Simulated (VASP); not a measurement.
Wanted: the native input for a VASP 6.6.1 run.

```yaml
Task: single point
Functional: PBE
Dispersion: D3(BJ)
Potentials_or_basis: VASP PAW PBE potentials, release 64 (O, C, H, N)
Cutoff: 520 eV
k_mesh: 1 × 1 × 1
Occupations: fermi-dirac, width 0.05 eV
Spin: no spin polarisation
Dipole_correction: no
Further_INCAR_settings: LREAL = Auto; ALGO = Normal; EDIFF = 1e-07; NBANDS = 82
```

The structure of H23C4N5O8 lies in POSCAR:

```
H23C4N5O8
1.0
    7.6460270000      0.0000000000      0.0000000000
    0.0000000000      7.6460270000      0.0000000000
    0.0000000000      0.0000000000      7.6460270000
O C H N
8 4 23 5
Direct
    0.7583807904      0.8270177440      0.2142027487
    0.9719296047      0.6707405035      0.0678129962
    0.2792692205      0.6835445389      0.9249248008
    0.3598077799      0.4271368647      1.0419267418
   -0.0975277749      0.4182433570      0.4173932423
    0.0410409223      0.1708992134      0.5139270369
    0.4781306684      0.1830754717      0.5414315173
    0.4391300214     -0.0827488577      0.6519987439
    0.8429214283      0.7737090125      0.0778705071
    0.3908565847      0.5753837908      0.9985578131
   -0.0191471989      0.3192507691      0.5367755045
    0.4119525081      0.0686107962      0.6534504783
    0.8441246676      0.8239442524      0.3787064838
    0.7811377072      0.8238919376     -0.0465208925
    0.1596253845      0.6445569706      0.9497219929
    0.5231082757      0.6387761906      1.0177573268
   -0.1417468183      0.3515812853      0.2896667773
   -0.0054668915      0.3864752243      0.6591135501
    0.5342905538      0.1246660521      0.4399016640
    0.3361484337      0.1522490046      0.7566544037
    0.9504936355      0.7655348327      0.5715778927
    0.9146449522      0.9762324930      0.5504688906
    0.7476431878      0.8507032476      0.5839503313
    0.6824066930      0.2852461808      0.1129606265
    0.8534366933      0.3902549651      0.0390137257
    0.8830468425      0.1796750129      0.0888435262
    0.3525491082      0.6754619098      0.4549159976
    0.3373516730      0.4885413039      0.3654185370
    0.1611425123      0.6103823594      0.3975790303
    0.5387503863      0.6926211482      0.6821712767
    0.6936020498      0.5764693219      0.5960219602
    0.5000897852      0.4962838870      0.6155484410
    0.1188983507      0.0990318240      0.2710688832
    0.1791126293     -0.0616921703      0.1245614226
    0.2328529575      0.1543808307      0.0842267494
    0.8659006828      0.8574649292      0.5199955480
    0.8212369640      0.2927533476      0.1233320259
    0.2741816109      0.5702177091      0.4488605651
    0.5938770554      0.5675365781      0.6854671060
    0.1535830308      0.0663743406      0.1354690482
```

These files were run (other wordings do the same):

INCAR

```
ALGO = Normal ; EDIFF = 1E-7
ENCUT = 520 ; GGA = PE
ISIF = 2 ; ISMEAR = -1
IVDW = 12 ; LASPH = True
LCHARG = True ; LELF = True
LREAL = Auto ; LVHAR = True
LWAVE = False ; NBANDS = 82
NELM = 80 ; PREC = Accurate
SIGMA = 0.05
```

KPOINTS

```
k-points
0
Gamma
  1 1 1
```

Potentials or basis: VASP PAW PBE potentials, release 64 (O, C, H, N).

Launch:

```bash
$ cat potpaw_PBE.64/O/POTCAR potpaw_PBE.64/C/POTCAR potpaw_PBE.64/H/POTCAR potpaw_PBE.64/N/POTCAR > POTCAR
$ mpirun -np 1 vasp_gam > vasp.out
```

Results of the run:

- Pressure: 0.6 GPa
- Largest force: 4.696 eV/Å
- Band gap on the k mesh: 3.92 eV
- Dispersion energy per atom: -0.041 eV

Caveat: the k points lie up to 0.82 Å⁻¹ apart.

Wall time 69 s on 1 thread of Intel(R) Xeon(R) Platinum 8488C (Sapphire Rapids), with other jobs on the host, peak memory 0.49 GiB.
